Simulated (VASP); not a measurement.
# Ba (Pm-3m) in VASP: settings compared, part 3 of 3

VASP 6.6.1. Earlier steps stand in the parts before.

### 4 Single point, BLYP+D3(BJ)

This run uses another cell than the first one, of 55.76 Å³/atom, 1.120 times its volume.

File INCAR:

```
SYSTEM = Ba
AGGAC = 1.0 ; AGGAX = 1.0
ALDAC = 0.0 ; ALDAX = 1.0
ALGO = Normal ; EDIFF = 1E-6
ENCUT = 520 ; GGA = B5
ISIF = 2 ; ISMEAR = -1
IVDW = 12 ; LASPH = .TRUE.
LCHARG = .TRUE. ; LELF = .TRUE.
LREAL = .FALSE. ; LVHAR = .TRUE.
LWAVE = .FALSE. ; NBANDS = 11
NELM = 80 ; PREC = Accurate
SIGMA = 0.05 ; VDW_A1 = 0.4298
VDW_A2 = 4.2359 ; VDW_S6 = 1.0
VDW_S8 = 2.6996
```

File KPOINTS:

```
k-points
0
G
  7 7 7
  0 0 0
```

File POSCAR:

```
Ba
1.0
    3.8204043928      0.0000000000      0.0000000000
    0.0000000000      3.8204043928      0.0000000000
    0.0000000000      0.0000000000      3.8204043928
Ba
1
Direct
    0.0000000000      0.0000000000      0.0000000000
```

Potentials or basis: VASP PAW PBE potentials, release 64 (Ba_sv).

Started as:

```console
> cat potpaw_PBE.64/Ba_sv/POTCAR > POTCAR
> mpirun -np 1 vasp_std > vasp.out
```

OUTCAR:

```text
SYSTEM = Ba
   EDIFF = 1E-6
   ENCUT = 520
   GGA = B5
   ISIF = 2
   ISMEAR = -1
   IVDW = 12
   LASPH = .TRUE.
   LREAL = .FALSE.
   NELM = 80
   PREC = Accurate
 IVDW          = 12

 ion  position               nearest neighbor table
   1  0.000  0.000  0.000-

  LATTYP: Found a simple cubic cell.
 ALAT       =     3.8204043928

  Lattice vectors:

 A1 = (   3.8204043928,   0.0000000000,   0.0000000000)
 A2 = (   0.0000000000,   3.8204043928,   0.0000000000)
 A3 = (   0.0000000000,   0.0000000000,   3.8204043928)

Analysis of symmetry for initial positions (statically):
=====================================================================
 Subroutine PRICEL returns:
 Original cell was already a primitive cell.

 Routine SETGRP: Setting up the symmetry group for a
 simple cubic supercell.

 Subroutine GETGRP returns: Found 48 space group operations
 (whereof 48 operations were pure point group operations)
 out of a pool of 48 trial point group operations.

The static configuration has the point symmetry O_h .

Analysis of symmetry for dynamics (positions and initial velocities):
=====================================================================
 Subroutine PRICEL returns:
 Original cell was already a primitive cell.

 Routine SETGRP: Setting up the symmetry group for a
 simple cubic supercell.

 Subroutine GETGRP returns: Found 48 space group operations
 (whereof 48 operations were pure point group operations)
 out of a pool of 48 trial point group operations.

The dynamic configuration has the point symmetry O_h .

 Subroutine INISYM returns: Found 48 space group operations
 (whereof 48 operations are pure point group operations),
 and found     1 'primitive' translations

----------------------------------------------------------------------------------------

                                     Primitive cell

  volume of cell :      55.7607

[... 104 lines left out ...]
  Thomas-Fermi vector in A             =   2.048818
   LORBIT       =      0    0 simple, 1 ext, 2 COOP (PROOUT), +10 PAW based schemes
   GGA     = B5    functional components
   LHFCALC =     F    Hartree Fock is set to
   AEXX    =    0.0000 exact exchange contribution
   IVDW    =    12    specifies the selected vdW correction
   LEPSILON=     F    determine dielectric tensor
   LRPA    =     F    only Hartree local field effects (RPA)
 non-spin polarized calculation
  energy-cutoff  :      520.00
  volume of cell :       55.76
 maximum number of plane-waves:      1511
   NGX = 15   NGY = 15   NGZ = 15

 number of electron      10.0000001 magnetization

 Free energy of the ion-electron system (eV)
  ---------------------------------------------------
  ext. energy  EPLUGINS =         0.00000000
  ---------------------------------------------------
  free energy    TOTEN  =        -0.88988018 eV

  energy without entropy =       -0.88084864  energy(sigma->0) =       -0.88536441

 E-fermi :   2.4270     XC(G=0):  -7.3054

 val. band max:        2.4086955741   @ k =   0.0000   0.0000   0.0000
 cond. band min:       2.4800757445   @ k =   0.4286   0.4286   0.4286
 fundamental gap:      0.0713801704
 Fermi energy:         2.4269595735

 k-point     1 :       0.0000    0.0000    0.0000
  band No.  band energies     occupation
      1     -26.6207      2.00000
      2     -11.4055      2.00000
      3     -11.4055      2.00000
      4     -11.4055      2.00000
      5      -0.0276      2.00000
      6       2.4087      1.18064
      7       2.4087      1.18064
      8       7.6469      0.00000
      9       7.6469      0.00000
     10       7.6469      0.00000
     11      10.7220      0.00000
[... 253 lines left out ...]
 k-point    20 :       0.4286    0.4286    0.4286
  band No.  band energies     occupation
      1     -26.3808      2.00000
      2     -12.0478      2.00000
      3     -12.0410      2.00000
      4     -12.0410      2.00000
      5       2.2666      1.92220
      6       2.4801      0.51373
      7       2.4801      0.51373
      8       7.1156      0.00000
      9       8.2211      0.00000
     10       8.2211      0.00000
     11       9.1750      0.00000

------------------------ aborting loop because EDIFF is reached ----------------------------------------

 Edisp (eV)   -0.59234

 E8    (eV) :    -0.4917

  FORCE on cell =-STRESS in cart. coord.  units (eV):
  Direction    XX          YY          ZZ          XY          YZ          ZX
  --------------------------------------------------------------------------------------
  -------------------------------------------------------------------------------------
  Total       0.06179     0.06179     0.06179     0.00000     0.00000    -0.00000
  in kB       1.77536     1.77536     1.77536     0.00000     0.00000    -0.00000
  external pressure =        1.78 kB  Pullay stress =        0.00 kB

 VOLUME and BASIS-vectors are now :
 -----------------------------------------------------------------------------
  energy-cutoff  :      520.00
  volume of cell :       55.76
      direct lattice vectors                 reciprocal lattice vectors
     3.820404393  0.000000000  0.000000000     0.261752395  0.000000000  0.000000000
     0.000000000  3.820404393  0.000000000     0.000000000  0.261752395  0.000000000
     0.000000000  0.000000000  3.820404393     0.000000000  0.000000000  0.261752395

 POSITION                                       TOTAL-FORCE (eV/Angst)
 -----------------------------------------------------------------------------------
      0.00000      0.00000      0.00000         0.000000      0.000000      0.000000
 -----------------------------------------------------------------------------------
    total drift:                               -0.000000      0.000000     -0.000000

  FREE ENERGIE OF THE ION-ELECTRON SYSTEM (eV)
  ---------------------------------------------------
  free  energy   TOTEN  =        -1.4822203773 eV

  energy  without entropy=       -1.4731888419  energy(sigma->0) =       -1.47770461
```

Run time: 13 s. Hardware: 1 thread of Intel Xeon Platinum 8259CL at 2.50GHz (Skylake/Cascade Lake), shared host; peak memory 0.17 GiB.

Results:

| Property | Result |
| --- | --- |
| Free energy | -1.4822 eV |
| Pressure | 0.2 GPa |
| Dispersion energy per atom | -0.592 eV |

Levels at points of the mesh, in eV from the Fermi level:
```tsv
k point	band 2	band 3	band 4	band 5	band 6	band 7	band 8	band 9
(0.00, 0.00, 0.00)	-13.83	-13.83	-13.83	-2.45	-0.02	-0.02	5.22	5.22
```

Caveat: the PAW data sets were made with another functional, which shifts forces and pressure a little; spin-orbit coupling is left out, which moves the levels of the heavy elements; pairwise dispersion overbinds metals, which lowers pressure and volume.

### 5 Relaxation of cell and atoms, LDA

This run uses another cell than the first one, of 60.13 Å³/atom, 1.207 times its volume.

File INCAR:

```
PREC = Accurate
ENCUT = 600
EDIFF = 1E-6
ISMEAR = -1
SIGMA = 0.05
LREAL = F
LASPH = T
NELM = 80
ALGO = Normal
ISIF = 3
LWAVE = F
LCHARG = F
GGA = CA
IBRION = 2
NSW = 80
EDIFFG = -0.01
```

File KPOINTS:

```
regular mesh
0
Gamma
  7 7 7
```

File POSCAR:

```
Ba
1.0
    3.9177200000      0.0000000000      0.0000000000
    0.0000000000      3.9177200000      0.0000000000
    0.0000000000      0.0000000000      3.9177200000
Ba
1
Direct
    0.0000000000      0.0000000000      0.0000000000
```

Potentials or basis: VASP PAW LDA potentials, release 64 (Ba_sv).

Started as:

```console
> cat potpaw_LDA.64/Ba_sv/POTCAR > POTCAR
> mpirun -np 1 vasp_std > vasp.out
```

Wall time 20 s (1 thread of Intel Xeon Platinum 8259CL at 2.50GHz (Skylake/Cascade Lake), shared host); peak memory 0.17 GiB.

Results (log left out):

- Free energy: -1.9678 eV
- Relaxed volume: 51.91 Å³/atom
- Relaxed cell: a = 3.730 Å, b = 3.730 Å, c = 3.730 Å, α = 90.00°, β = 90.00°, γ = 90.00°
- Space group after relaxing (to 0.05 Å): Pm-3m (No. 221)
- Energy gained by relaxing: 26.6 meV/atom
- Ionic steps: 4
- Pressure after relaxing: 0.0 GPa
- Band gap on the k mesh: zero (band 5 reaches 1.96 eV, above the bottom of band 6 at 1.87 eV)

Step by step:
| step | energy change (eV) | largest force (eV/Å) | pressure (GPa) | volume (Å³) |
| --- | --- | --- | --- | --- |
| 1 | 0.0000 | 0.0000 | -1.01 | 60.13 |
| 2 | -0.0166 | 0.0000 | -0.62 | 56.89 |
| 3 | -0.0257 | 0.0000 | -0.19 | 53.30 |
| 4 | -0.0266 | 0.0000 | 0.00 | 51.91 |

Final structure:
```cif
data_structure
_symmetry_space_group_name_H-M 'P 1'
_symmetry_Int_Tables_number 1
_cell_length_a 3.7304
_cell_length_b 3.7304
_cell_length_c 3.7304
_cell_angle_alpha 90.000
_cell_angle_beta 90.000
_cell_angle_gamma 90.000
_cell_volume 51.91
loop_
_atom_site_label
_atom_site_type_symbol
_atom_site_fract_x
_atom_site_fract_y
_atom_site_fract_z
_atom_site_occupancy
Ba1 Ba 0.00000 0.00000 0.00000 1
```

Levels at points of the mesh, in eV from the Fermi level:
```tsv
k point	band 2	band 3	band 4	band 5	band 6	band 7	band 8	band 9
(0.00, 0.00, 0.00)	-13.49	-13.49	-13.49	-2.53	-0.11	-0.11	5.82	5.82
```

Caveat: spin-orbit coupling is left out, which moves the levels of the heavy elements.

### 6 Relaxation of cell and atoms, BLYP+D3(BJ)

This run uses another cell than the first one, of 60.13 Å³/atom, 1.207 times its volume.

File INCAR:

```
SYSTEM = Ba
AGGAC = 1.0
AGGAX = 1.0
ALDAC = 0.0
ALDAX = 1.0
ALGO = Normal
EDIFF = 1E-6
EDIFFG = -0.01
ENCUT = 600
GGA = B5
IBRION = 2
ISIF = 3
ISMEAR = -1
IVDW = 12
LASPH = .True.
LCHARG = .False.
LREAL = .False.
LWAVE = .False.
NELM = 100
NSW = 80
PREC = Accurate
SIGMA = 0.05
VDW_A1 = 0.4298
VDW_A2 = 4.2359
VDW_S6 = 1.0
VDW_S8 = 2.6996
```

File KPOINTS:

```
k-points
0
Gamma
  7 7 7
  0 0 0
```

POSCAR is that of step 5.

Potentials or basis: VASP PAW PBE potentials, release 64 (Ba_sv).

Started as:

```console
> cat potpaw_PBE.64/Ba_sv/POTCAR > POTCAR
> mpirun -np 1 vasp_std > vasp.out
```

Wall time 60 s (1 thread of Intel Xeon Platinum 8259CL at 2.50GHz (Skylake/Cascade Lake), shared host); peak memory 0.2 GiB.

Results (log left out):

```
Free energy                            : -1.4831 eV
Relaxed volume                         : 57.05 Å³/atom
Relaxed cell                           : a = 3.850 Å, b = 3.850 Å, c = 3.850 Å, α = 90.00°, β = 90.00°, γ = 90.00°
Space group after relaxing (to 0.05 Å) : Pm-3m (No. 221)
Energy gained by relaxing              : 4.2 meV/atom
Ionic steps                            : 5
Pressure after relaxing                : 0.0 GPa
Band gap on the k mesh                 : 0.09 eV, indirect (least direct gap 0.21 eV)
Dispersion energy per atom             : -0.579 eV
```

The path:
| step | energy change (eV) | largest force (eV/Å) | pressure (GPa) | volume (Å³) |
| --- | --- | --- | --- | --- |
| 1 | 0.0000 | 0.0000 | -0.43 | 60.13 |
| 2 | -0.0029 | 0.0000 | -0.22 | 58.75 |
| 3 | -0.0040 | 0.0000 | -0.09 | 57.77 |
| 4 | -0.0036 | 0.0000 | 0.16 | 55.84 |
| 5 | -0.0042 | 0.0000 | -0.01 | 57.05 |

Final structure:
```xyz
1
Lattice="3.8496 0.0000 0.0000 0.0000 3.8496 0.0000 0.0000 0.0000 3.8496" Properties=species:S:1:pos:R:3 pbc="T T T"
Ba    0.0000    0.0000    0.0000
```

Levels at points of the mesh, in eV from the valence-band top:
```
           k point  band 2  band 3  band 4  band 5  band 6  band 7  band 8  band 9
(0.00, 0.00, 0.00)  -13.79  -13.79  -13.79   -2.36    0.09    0.09    5.19    5.19
```

Caveat: the PAW data sets were made with another functional, which shifts forces and pressure a little; spin-orbit coupling is left out, which moves the levels of the heavy elements. A k mesh can miss the band edges.

### 7 Relaxation of cell and atoms, PBEsol+D3(BJ)

This run uses another cell than the first one, of 60.13 Å³/atom, 1.207 times its volume.

File INCAR:

```
  PREC = Accurate
  ENCUT = 600
  EDIFF = 1E-6
  ISMEAR = -1
  SIGMA = 0.05
  LREAL = False
  LASPH = True
  NELM = 100
  ALGO = Normal
  ISIF = 3
  LWAVE = False
  LCHARG = False
  GGA = PS
  IVDW = 12
  IBRION = 2
  NSW = 80
  EDIFFG = -0.01
```

File KPOINTS:

```
regular mesh
0
Gamma
  7 7 7
```

POSCAR is that of step 6.

Started as:

```console
> cat potpaw_PBE.64/Ba_sv/POTCAR > POTCAR
> mpirun -np 1 vasp_std > vasp.out
```

It took 41 s on 1 thread of Intel Xeon Platinum 8259CL at 2.50GHz (Skylake/Cascade Lake), shared host; peak memory 0.21 GiB.

It converged, with:

* Free energy: -2.1478 eV
* Relaxed volume: 50.51 Å³/atom
* Relaxed cell: a = 3.697 Å, b = 3.697 Å, c = 3.697 Å, α = 90.00°, β = 90.00°, γ = 90.00°
* Space group after relaxing (to 0.05 Å): Pm-3m (No. 221)
* Energy gained by relaxing: 32.2 meV/atom
* Ionic steps: 7
* Pressure after relaxing: 0.0 GPa
* Band gap on the k mesh: zero (band 5 reaches 2.21 eV, above the bottom of band 6 at 2.11 eV)
* Dispersion energy per atom: -0.315 eV

The path:
```tsv
step	energy change (eV)	largest force (eV/Å)	pressure (GPa)	volume (Å³)
1	0.0000	0.0000	-1.10	60.13
2	-0.0199	0.0000	-0.69	56.61
3	-0.0310	0.0000	-0.21	52.60
4	-0.0322	0.0000	-0.12	51.07
5	-0.0296	0.0000	0.37	48.11
6	-0.0322	0.0000	0.04	50.31
7	-0.0322	0.0000	0.02	50.51
```

Final structure:
```
Ba
1.0
     3.69660    0.00000    0.00000
     0.00000    3.69660    0.00000
     0.00000    0.00000    3.69660
Ba
1
Direct
  0.00000 0.00000 0.00000
```

Levels at points of the mesh, in eV from the Fermi level:
| k point | band 2 | band 3 | band 4 | band 5 | band 6 | band 7 | band 8 | band 9 |
| --- | --- | --- | --- | --- | --- | --- | --- | --- |
| (0.00, 0.00, 0.00) | -13.46 | -13.46 | -13.46 | -2.55 | -0.10 | -0.10 | 5.99 | 5.99 |

Caveat: the volume moved by over 15 % at a fixed basis, so the end points are rough; the PAW data sets were made with another functional, which shifts forces and pressure a little; spin-orbit coupling is left out, which moves the levels of the heavy elements; pairwise dispersion overbinds metals, which lowers pressure and volume.

### 8 Overview

| task | level | potentials or basis | cell | cutoff (eV) | gap on the mesh (eV) | pressure (GPa) | relaxed volume (Å³/atom) |
| --- | --- | --- | --- | --- | --- | --- | --- |
| single point | LDA | VASP PAW LDA potentials, release 64 (Ba_sv) | a = 3.679 Å, 1 atom | 520 | none | 0.2 | - |
| single point | PBEsol+D3(BJ) | VASP PAW PBE potentials, release 64 (Ba_sv) | a = 3.635 Å, 1 atom | 520 | none | 0.4 | - |
| single point | BLYP+D3(BJ) | VASP PAW PBE potentials, release 64 (Ba_sv) | a = 3.820 Å, 1 atom | 520 | - | 0.2 | - |
| relaxation of cell and atoms | LDA | VASP PAW LDA potentials, release 64 (Ba_sv) | relaxed from a = 3.918 Å, 1 atom | 600 | none | 0.0 | 51.91 |
| relaxation of cell and atoms | BLYP+D3(BJ) | VASP PAW PBE potentials, release 64 (Ba_sv) | relaxed from a = 3.918 Å, 1 atom | 600 | 0.09 | 0.0 | 57.05 |
| relaxation of cell and atoms | PBEsol+D3(BJ) | VASP PAW PBE potentials, release 64 (Ba_sv) | relaxed from a = 3.918 Å, 1 atom | 600 | none | 0.0 | 50.51 |

Alike in all rows: no spin polarisation; k mesh 7 × 7 × 7; smearing fermi-dirac 0.05 eV.

Caveats: spin-orbit coupling is left out, which moves the levels of the heavy elements; the PAW data sets were made with another functional, which shifts forces and pressure a little (some runs); pairwise dispersion overbinds metals, which lowers pressure and volume (some runs); the volume moved by over 15 % at a fixed basis, so the end points are rough (some runs).

Absolute energies hang on the potentials; compare differences alone.
